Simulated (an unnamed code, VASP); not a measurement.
**Ba2ZrTiO6: VASP beside the unnamed code**

```
Ba O Ti Zr
1.0
     4.01945    0.00000    0.00000
     0.00000    4.01945    0.00000
     0.00000    0.00000   25.04427
Ba O Ti Zr
6 18 3 3
Direct
  0.00000 0.00000 0.00624
  0.00000 0.00000 0.16469
  0.00000 0.00000 0.32432
  0.00000 0.00000 0.48454
  0.00000 0.00000 0.65944
  0.00000 0.00000 0.83304
  0.50000 0.50000 0.00127
  0.00000 0.50000 0.08130
  0.50000 0.00000 0.08130
  0.50000 0.50000 0.15995
  0.00000 0.50000 0.24149
  0.50000 0.00000 0.24149
  0.50000 0.50000 0.31998
  0.00000 0.50000 0.40177
  0.50000 0.00000 0.40177
  0.50000 0.50000 0.47990
  0.00000 0.50000 0.56451
  0.50000 0.00000 0.56451
  0.50000 0.50000 0.65443
  0.00000 0.50000 0.73779
  0.50000 0.00000 0.73779
  0.50000 0.50000 0.82777
  0.00000 0.50000 0.91091
  0.50000 0.00000 0.91091
  0.50000 0.50000 0.08585
  0.50000 0.50000 0.24636
  0.50000 0.50000 0.40666
  0.50000 0.50000 0.57349
  0.50000 0.50000 0.74642
  0.50000 0.50000 0.91959
```

Alike in both runs: functional PBE; k mesh 6 × 6 × 1; occupations gaussian, width 0.03 eV; no spin polarisation.

The unnamed code relaxed the structure, and its values are those at the end. VASP's run is a single point on that final structure, the one shown.

|  | VASP | unnamed code |
| --- | --- | --- |
| version | VASP 6.6.1 | unnamed code |
| potentials or method | VASP PAW PBE potentials, release 64 (Ba_sv, O, Ti_sv, Zr_sv), cutoff 520 eV | scalar-relativistic, plane waves, PAW |
| valence electrons in the cell | 240 | 240 |

```csv
,VASP,unnamed code,unnamed code less VASP
gap on the k mesh at the Fermi level (eV),1.77,1.81,+0.044
least direct gap on the mesh (eV),2.14,2.16,+0.014
rms of the force components (eV/Å),0.027,0.003,-0.0243
```

The functional is the same, so the differences come from potentials, cutoffs and numerics.

Spin-orbit coupling is off throughout.

Time and hardware:

|  | VASP | unnamed code |
| --- | --- | --- |
| wall time | not given | 212 s |
| run on | 1 core | 8 threads |
| processor | Intel Xeon Platinum 8488C (Sapphire Rapids) | Arm Neoverse V2 |
| launch command | `mpirun -np 1 vasp_std > vasp.out` | `dft run input.yaml --threads 8 --pin off --max-ram 22528MiB --backend cpu --events-out ev --progress --plain --runs-dir out` |

Each run was timed once on a shared host, so it is rough. The unnamed code's time covers its whole relaxation, of 18 steps. The unnamed code was a development build.
